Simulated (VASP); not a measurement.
# SrCl2 (Fm-3m) in VASP: single point with r2SCAN

Aim: the single point of SrCl2 with r2SCAN.

Everything below comes from runs of VASP 6.6.1. Logs are shortened: lines on timing, memory, paths and dates and some standing lists are left out, and cuts for length are marked.

### 1 The cell of the first run

The structure is cubic, space group Fm-3m (No. 225). Conventional cell: a = 6.983 Å, b = 6.983 Å, c = 6.983 Å, α = 90.00°, β = 90.00°, γ = 90.00°. Within 4.0 Å of Sr (site symmetry m-3m) lie 8 Cl at 3.02 Å. Cl (site symmetry -43m) has 4 Sr at 3.02 Å and 6 Cl at 3.49 Å within 4.0 Å.

### 2 Single point, r2SCAN, collinear spin

The input, POSCAR:

```
SrCl2
1.0
    0.0000000000      3.4916603900      3.4916603900
    3.4916603900      0.0000000000      3.4916603900
    3.4916603900      3.4916603900      0.0000000000
Sr Cl
1 2
Direct
    0.0000000000      0.0000000000      0.0000000000
    0.2500000000      0.2500000000      0.2500000000
    0.7500000000      0.7500000000      0.7500000000
```

The input, INCAR.step1:

```
ALGO     = Normal         # electronic algorithm
EDIFF    = 1E-5           # SCF threshold, eV
ENCUT    = 550            # plane-wave cutoff, eV
GGA      = PE             # functional
GGA_COMPAT= False        
ISMEAR   = -1             # smearing method
ISPIN    = 2              # spin polarisation
LASPH    = True           # aspherical terms in the spheres
LCHARG   = False          # write CHGCAR
LREAL    = False          # projectors in reciprocal space
LWAVE    = True           # write WAVECAR
MAGMOM   = 0.3333 0.3333 0.3333 # initial moments
NBANDS   = 23             # bands
NELECT   = 25.0         
NELM     = 200            # most SCF steps
PREC     = Accurate       # precision mode
SIGMA    = 0.0656         # smearing width, eV
```

The input, INCAR.step2:

```
ALGO     = Normal         # electronic algorithm
EDIFF    = 1E-6           # SCF threshold, eV
ENCUT    = 550            # plane-wave cutoff, eV
GGA_COMPAT= False        
ISIF     = 2              # what is computed and relaxed
ISMEAR   = -1             # smearing method
ISPIN    = 2              # spin polarisation
ISTART   = 1            
LASPH    = True           # aspherical terms in the spheres
LCHARG   = False          # write CHGCAR
LMIXTAU  = True         
LORBIT   = 11             # projections on sites
LREAL    = False          # projectors in reciprocal space
LWAVE    = False          # write WAVECAR
MAGMOM   = 0.3333 0.3333 0.3333 # initial moments
METAGGA  = R2SCAN         # meta-GGA
NBANDS   = 23             # bands
NELECT   = 25.0         
NELM     = 200            # most SCF steps
PREC     = Accurate       # precision mode
SIGMA    = 0.0656         # smearing width, eV
```

The input, KPOINTS:

```
k-points
0
Gamma
  5 5 5
```

Potentials or basis: VASP PAW PBE potentials, release 64 (Sr_sv, Cl).

On the command line:

```console
cat potpaw_PBE.64/Sr_sv/POTCAR potpaw_PBE.64/Cl/POTCAR > POTCAR
cp INCAR.step1 INCAR
mpirun -np 1 vasp_std > vasp.out
cp INCAR.step2 INCAR
mpirun -np 1 vasp_std > vasp.out
```

OUTCAR:

```text
EDIFF = 1E-6
   ENCUT = 550
   ISIF = 2
   ISMEAR = -1
   ISPIN = 2
   ISTART = 1
   LASPH = True
   LORBIT = 11
   LREAL = False
   METAGGA = R2SCAN
   NELECT = 25.0
   NELM = 200
   PREC = Accurate

 ion  position               nearest neighbor table
   1  0.000  0.000  0.000-   3 3.02   3 3.02   3 3.02   2 3.02   3 3.02   2 3.02   2 3.02   2 3.02

   2  0.250  0.250  0.250-   1 3.02   1 3.02   1 3.02   1 3.02
   3  0.750  0.750  0.750-   1 3.02   1 3.02   1 3.02   1 3.02

  LATTYP: Found a face centered cubic cell.
 ALAT       =     6.9833207800

  Lattice vectors:

 A1 = (   0.0000000000,   3.4916603900,   3.4916603900)
 A2 = (   3.4916603900,   0.0000000000,   3.4916603900)
 A3 = (   3.4916603900,   3.4916603900,   0.0000000000)

Analysis of symmetry for initial positions (statically):
=====================================================================
 Subroutine PRICEL returns:
 Original cell was already a primitive cell.

 Routine SETGRP: Setting up the symmetry group for a
 face centered cubic supercell.

 Subroutine GETGRP returns: Found 48 space group operations
 (whereof 48 operations were pure point group operations)
 out of a pool of 48 trial point group operations.

The static configuration has the point symmetry O_h .

Analysis of symmetry for dynamics (positions and initial velocities):
=====================================================================
 Subroutine PRICEL returns:
 Original cell was already a primitive cell.

 Routine SETGRP: Setting up the symmetry group for a
 face centered cubic supercell.

 Subroutine GETGRP returns: Found 48 space group operations
 (whereof 48 operations were pure point group operations)
 out of a pool of 48 trial point group operations.

The dynamic configuration has the point symmetry O_h .

Analysis of structural, dynamic, and magnetic symmetry:
=====================================================================
 Subroutine PRICEL returns:
 Original cell was already a primitive cell.

 Routine SETGRP: Setting up the symmetry group for a
 face centered cubic supercell.

 Subroutine GETGRP returns: Found 48 space group operations
 (whereof 48 operations were pure point group operations)
 out of a pool of 48 trial point group operations.

The overall configuration has the point symmetry O_h .

 Subroutine INISYM returns: Found 48 space group operations
 (whereof 48 operations are pure point group operations),
 and found     1 'primitive' translations

----------------------------------------------------------------------------------------

                                     Primitive cell

  volume of cell :      85.1385

  direct lattice vectors                    reciprocal lattice vectors
     0.000000000  3.491660390  3.491660390    -0.143198348  0.143198348  0.143198348
     3.491660390  0.000000000  3.491660390     0.143198348 -0.143198348  0.143198348
     3.491660390  3.491660390  0.000000000     0.143198348  0.143198348 -0.143198348

  length of vectors
     4.937953479  4.937953479  4.937953479     0.248026814  0.248026814  0.248026814

  position of ions in fractional coordinates (direct lattice)
     0.000000000  0.000000000  0.000000000
     0.250000000  0.250000000  0.250000000
     0.750000000  0.750000000  0.750000000

  ion indices of the primitive-cell ions
   primitive index   ion index
                 1           1
                 2           2
                 3           3

----------------------------------------------------------------------------------------

 KPOINTS: k-points

Automatic generation of k-mesh.
 Grid dimensions read from file:
 generate k-points for:    5    5    5

 Generating k-lattice:

  Cartesian coordinates                     Fractional coordinates (reciprocal lattice)
    -0.028639670  0.028639670  0.028639670     0.200000000  0.000000000  0.000000000
     0.028639670 -0.028639670  0.028639670     0.000000000  0.200000000  0.000000000
     0.028639670  0.028639670 -0.028639670     0.000000000  0.000000000  0.200000000

  Length of vectors
     0.049605363  0.049605363  0.049605363

  Shift w.r.t. Gamma in fractional coordinates (k-lattice)
     0.000000000  0.000000000  0.000000000

 Subroutine IBZKPT returns following result:
 ===========================================

 Found     10 irreducible k-points:

 Following reciprocal coordinates:
            Coordinates               Weight
  0.000000  0.000000  0.000000      1.000000
  0.200000  0.000000  0.000000      8.000000
  0.400000  0.000000  0.000000      8.000000
  0.200000  0.200000  0.000000      6.000000
  0.400000  0.200000  0.000000     24.000000
 -0.400000  0.200000  0.000000     24.000000
 -0.200000  0.200000  0.000000     12.000000
  0.400000  0.400000  0.000000      6.000000
 -0.400000  0.400000  0.000000     12.000000
 -0.400000  0.400000  0.200000     24.000000
   k-points           NKPTS =     10   k-points in BZ     NKDIM =     10   number of bands    NBANDS=     23
   number of dos      NEDOS =    301   number of ions     NIONS =      3
   total plane-waves  NPLWV =  64000
   dimension x,y,z NGX =    40 NGY =   40 NGZ =   40
   dimension x,y,z NGXF=    80 NGYF=   80 NGZF=   80
   ions per type =               1   2
   NGX,Y,Z   is equivalent  to a cutoff of  13.47, 13.47, 13.47 a.u.
   NGXF,Y,Z  is equivalent  to a cutoff of  26.93, 26.93, 26.93 a.u.
 SYSTEM =  unknown system
   PREC   = accura    normal or accurate (medium, high low for compatibility)
   ISTART =      1    job   : 0-new  1-cont  2-samecut
   ICHARG =      0    charge: 1-file 2-atom 10-const
   ISPIN  =      2    spin polarized calculation?
   LNONCOLLINEAR =      F non collinear calculations
   LSORBIT =      F    spin-orbit coupling
   LASPH  =      T    aspherical Exc in radial PAW
   ENCUT  =  550.0 eV  40.42 Ry    6.36 a.u.   9.44  9.44  9.44*2*pi/ulx,y,z
   NELM   =    200;   NELMIN=  2; NELMDL=  0     # of ELM steps
   EDIFF  = 0.1E-05   stopping-criterion for ELM
   LREAL  =      F    real-space projection
   EDIFFG = 0.1E-04   stopping-criterion for IOM
   NSW    =      0    number of steps for IOM
   IBRION =     -1    ionic relax: 0-MD 1-quasi-New 2-CG
   NFREE  =      0    steps in history (QN), initial steepest desc. (CG)
   ISIF   =      2    stress and relaxation
   ISYM   =      2    0-nonsym 1-usesym 2-fastsym
   POTIM  = 0.5000    time-step for ionic-motion
   TEBEG  =    0.0;   TEEND  =   0.0 temperature during run
   PSTRESS=    0.0 pullay stress
   NELECT =      25.0000    total number of electrons
   NUPDOWN=      -1.0000    fix difference up-down
   EMIN   =  10.00;   EMAX   =-10.00  energy-range for DOS
   EFERMI =   0.00;   METHOD = LEGACY
   ISMEAR =    -1;   SIGMA  =   0.07  broadening in eV -4-tet -1-fermi 0-gaus
   EFERMI_NEDOS =   21; number of points for ismear=-14 and -15
   IALGO  =     38    algorithm
   IMIX   =      4    mixing-type and parameters
     AMIX     =   0.40;   BMIX     =  1.00
     AMIX_MAG =   1.60;   BMIX_MAG =  1.00
  volume/ion in A,a.u.               =      28.38       191.51
  Fermi-wavevector in a.u.,A,eV,Ry     =   1.088127  2.056261 16.109569  1.184020
  Thomas-Fermi vector in A             =   2.224301
   LORBIT       =     11    0 simple, 1 ext, 2 COOP (PROOUT), +10 PAW based schemes
   METAGGA = R2SCAN    functional components
   LHFCALC =     F    Hartree Fock is set to
   AEXX    =    0.0000 exact exchange contribution
   IVDW    =     0    specifies the selected vdW correction
   LEPSILON=     F    determine dielectric tensor
   LRPA    =     F    only Hartree local field effects (RPA)
 spin polarized calculation
  energy-cutoff  :      550.00
  volume of cell :       85.14
 maximum number of plane-waves:      2520
 NGX is ok and might be reduce to    40

 number of electron      25.0000003 magnetization       0.8793428

 Free energy of the ion-electron system (eV)
  ---------------------------------------------------
  ext. energy  EPLUGINS =         0.00000000
  ---------------------------------------------------
  free energy    TOTEN  =       -29.84012289 eV

  energy without entropy =      -29.82988199  energy(sigma->0) =      -29.83500244

 E-fermi :   5.7596     XC(G=0):  -9.2791

 val. band max:        5.6762515552   @ k =   0.4000   0.4000   0.0000
 cond. band min:       5.8333545052   @ k =   0.2000   0.2000   0.0000
 fundamental gap:      0.1571029500
 Fermi energy:         5.7596325837

 spin component 1

 k-point     1 :       0.0000    0.0000    0.0000
  band No.  band energies     occupation
      1     -34.2419      1.00000
      2     -15.6767      1.00000
      3     -15.6767      1.00000
      4     -15.6767      1.00000
      5     -14.5224      1.00000
      6     -13.6521      1.00000
[... 15 lines left out ...]
     22      12.7772      0.00000
     23      13.9449      0.00000
[... 210 lines left out ...]
  band No.  band energies     occupation
      1     -34.2375      1.00000
      2     -15.9845      1.00000
      3     -15.8511      1.00000
      4     -15.7068      1.00000
      5     -13.8312      1.00000
      6     -13.7886      1.00000
[... 15 lines left out ...]
     22      11.6860      0.00000
     23      12.4243      0.00000
 Fermi energy:         5.7596325837

 spin component 2

 k-point     1 :       0.0000    0.0000    0.0000
  band No.  band energies     occupation
      1     -34.1274      1.00000
      2     -15.5143      1.00000
      3     -15.5143      1.00000
      4     -15.5143      1.00000
      5     -14.4379      1.00000
      6     -13.5660      1.00000
[... 15 lines left out ...]
     22      13.8008      0.00000
     23      14.1165      0.00000
[... 211 lines left out ...]
      1     -34.1231      1.00000
      2     -15.8320      1.00000
      3     -15.6944      1.00000
      4     -15.5442      1.00000
      5     -13.7454      1.00000
      6     -13.6998      1.00000
[... 15 lines left out ...]
     22      11.7888      0.00000
     23      12.5402      0.00000

------------------------ aborting loop because EDIFF is reached ----------------------------------------

  FORCE on cell =-STRESS in cart. coord.  units (eV):
  Direction    XX          YY          ZZ          XY          YZ          ZX
  --------------------------------------------------------------------------------------
  -------------------------------------------------------------------------------------
  Total        7.3276828      7.3276828      7.3276828      0.0000000      0.0000000      0.0000000
  in kB      137.8958693    137.8958693    137.8958693      0.0000000      0.0000000      0.0000000
  external PRESSURE =     137.8958693 kB  Pullay stress =       0.0000000 kB

 VOLUME and BASIS-vectors are now :
 -----------------------------------------------------------------------------
  energy-cutoff  :      550.00
  volume of cell :       85.14
      direct lattice vectors                 reciprocal lattice vectors
     0.000000000  3.491660390  3.491660390    -0.143198348  0.143198348  0.143198348
     3.491660390  0.000000000  3.491660390     0.143198348 -0.143198348  0.143198348
     3.491660390  3.491660390  0.000000000     0.143198348  0.143198348 -0.143198348

 POSITION                                       TOTAL-FORCE (eV/Angst)
 -----------------------------------------------------------------------------------
      0.00000      0.00000      0.00000        -0.000000     -0.000000     -0.000000
      1.74583      1.74583      1.74583        -0.000000     -0.000000     -0.000000
      5.23749      5.23749      5.23749         0.000000      0.000000      0.000000
 -----------------------------------------------------------------------------------
    total drift:                               -0.000000     -0.000000      0.000000

  FREE ENERGIE OF THE ION-ELECTRON SYSTEM (eV)
  ---------------------------------------------------
  free  energy   TOTEN  =       -29.8401228932 eV

  energy  without entropy=      -29.8298819881  energy(sigma->0) =      -29.83500244

 total charge

# of ion       s       p       d       tot
------------------------------------------
    1        2.006   5.865   0.289   8.160
    2        1.609   3.645   0.000   5.254
    3        1.609   3.645   0.000   5.254
--------------------------------------------------
tot          5.224  13.155   0.289  18.668

 magnetization (x)

# of ion       s       p       d       tot
------------------------------------------
    1        0.008   0.010   0.136   0.154
    2        0.009   0.024   0.000   0.033
    3        0.009   0.024   0.000   0.033
--------------------------------------------------
tot          0.026   0.058   0.136   0.220
```

It took 3.9 min on 1 thread of Intel Xeon (Emerald Rapids), shared host; peak memory 0.31 GiB.

Results:

```
Free energy                                           : -29.8401 eV
Net moment                                            : 0.88 μB per cell
Site moments                                          : Sr +0.15; Cl +0.03 μB
Valence electrons inside the program's atomic spheres : Sr 8.16; Cl 5.25
```

Levels at points of the mesh, in eV from the Fermi level:
Spin up:
| k point | band 11 | band 12 | band 13 | band 14 | band 15 | band 16 |
| --- | --- | --- | --- | --- | --- | --- |
| (0.00, 0.00, 0.00) | -6.74 | -6.74 | -1.32 | 0.14 | 0.14 | 2.86 |
Spin down:
| k point | band 10 | band 11 | band 12 | band 13 | band 14 | band 15 |
| --- | --- | --- | --- | --- | --- | --- |
| (0.00, 0.00, 0.00) | -6.66 | -6.66 | -6.66 | -0.31 | 0.50 | 0.50 |

Caveat: the cell carries a net charge on a neutralising background, which shifts energy and pressure; the cell is charged against a uniform background, so pressure and absolute levels hang on convention; the PAW data sets were made with another functional, which shifts forces and pressure a little.
